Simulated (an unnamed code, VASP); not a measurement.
**WS2 in VASP and in the unnamed code**

Contents of INCAR:

```
PREC = Accurate ; ENCUT = 500
EDIFF = 1E-6 ; ISMEAR = 0
SIGMA = 0.05 ; LREAL = F
LASPH = T ; NELM = 200
ALGO = Normal ; ISIF = 2
LWAVE = F ; LCHARG = F
ISPIN = 2 ; MAGMOM = 2 2 0 0 0 0
LORBIT = 11 ; LMAXMIX = 4
LDAU = T ; LDAUTYPE = 2
LDAUL = 2 -1 ; LDAUU = 4 0
LDAUJ = 0 0 ; LDAUPRINT = 1
NBANDS = 39 ; GGA_COMPAT = F
```

KPOINTS

```
regular mesh
0
Gamma
  6 6 4
```

File POSCAR:

```
WS2
1.0
    3.1605844900     -1.9375011600      0.0000000000
    3.1574728600      1.9375011600      4.4570869100
   -0.0062232600      0.0000000000      8.9141738200
W S
2 4
Direct
    0.0000000000      0.0000000000      0.0000000000
    0.0000000000      0.0000000000      0.5000000000
    0.6879000000      0.6879000000      0.8005000000
    0.3121000000      0.3121000000      0.1995000000
    0.6879000000      0.6879000000      0.3005000000
    0.3121000000      0.3121000000      0.6995000000
```

Input for the unnamed code:

```yaml
crystal:
  lattice:
    - [3.16058449, -1.93750116, 0.0]
    - [3.15747286, 1.93750116, 4.45708691]
    - [-0.00622326, 0.0, 8.91417382]
  atoms:
    - { symbol: W, position: [0.0, 0.0, 0.0], spin: 2.0 }
    - { symbol: S, position: [0.6879, 0.6879, 0.8005] }
    - { symbol: S, position: [0.3121, 0.3121, 0.1995] }
    - { symbol: W, position: [0.0, 0.0, 0.5], spin: 2.0 }
    - { symbol: S, position: [0.6879, 0.6879, 0.3005] }
    - { symbol: S, position: [0.3121, 0.3121, 0.6995] }
basis:
  ecutwfc: 420
  ecutrho_ratio: 4
kpoints:
  mp_grid: { grid: [6, 6, 4] }
hamiltonian:
  xc: lda
  hubbard:
    sites: [{ site: 0, l: d, u_eff: 4.0 }, { site: 3, l: d, u_eff: 4.0 }]
scf:
  occupations: { method: gaussian, width: 0.05 }
  lower_state_search: "off"
  max_iter: 150
output:
  forces: true
  stress: true
  eigenvalues: true
  populations: true
  hubbard: { sites: [{ site: 0, l: d }, { site: 3, l: d }] }
magnetization:
  spin_polarized: true
```

Alike in both runs: task single point; functional LDA; k mesh 6 × 6 × 4; occupations gaussian, width 0.05 eV; collinear spin; Hubbard terms W d U = 4.0 eV.

```csv
,VASP,unnamed code
version,VASP 6.6.1,unnamed code
potentials or method,"VASP PAW LDA potentials, release 64 (W_sv, S)","scalar-relativistic, plane waves, PAW"
plane-wave cutoff (eV),500,420
valence electrons in the cell,52,52
```

The unnamed code gave:

| Property | Result |
| --- | --- |
| gap on the k mesh at the Fermi level (eV) | none |
| pressure (GPa) | -2.8 |
| rms of the force components (eV/Å) | 0.769 |
| net moment per atom (μB) | 0.71 |
| size of the moment on the site where the two differ most (μB) | 1.49 |

Problem. Estimate VASP's values.

Solution. gap on the k mesh at the Fermi level (eV): none; pressure (GPa): -3.1; rms of the force components (eV/Å): 0.816; net moment per atom (μB): 0.64; size of the moment on the site where the two differ most (μB): 1.67.

LDA's correlation is that of Perdew and Zunger in VASP and of Perdew and Wang (1992) in the unnamed code. Site moments also hang on the region over which each program counts them. The programs project onto different local orbitals, so the same U acts differently, and such runs can settle in different states. A gap of «none» marks a metal or a gap that the smearing closes. The unnamed code's warnings: filled band counts differ across k points.

Spin-orbit coupling is off throughout.

Time and hardware:

|  | VASP | unnamed code |
| --- | --- | --- |
| wall time | not given | 36 s |
| run on | 1 core | 4 threads |
| processor | virtual AMD Turin | Arm Neoverse N1 |
| launch command | `mpirun -np 1 vasp_std > vasp.out` | `dft run input.yaml --threads 4 --pin off --max-ram 6144MiB --backend cpu --events-out ev --progress --plain --runs-dir out` |

Each run was timed once on a shared host, so it is rough. A time includes anything else that the run computed. The unnamed code was a development build.
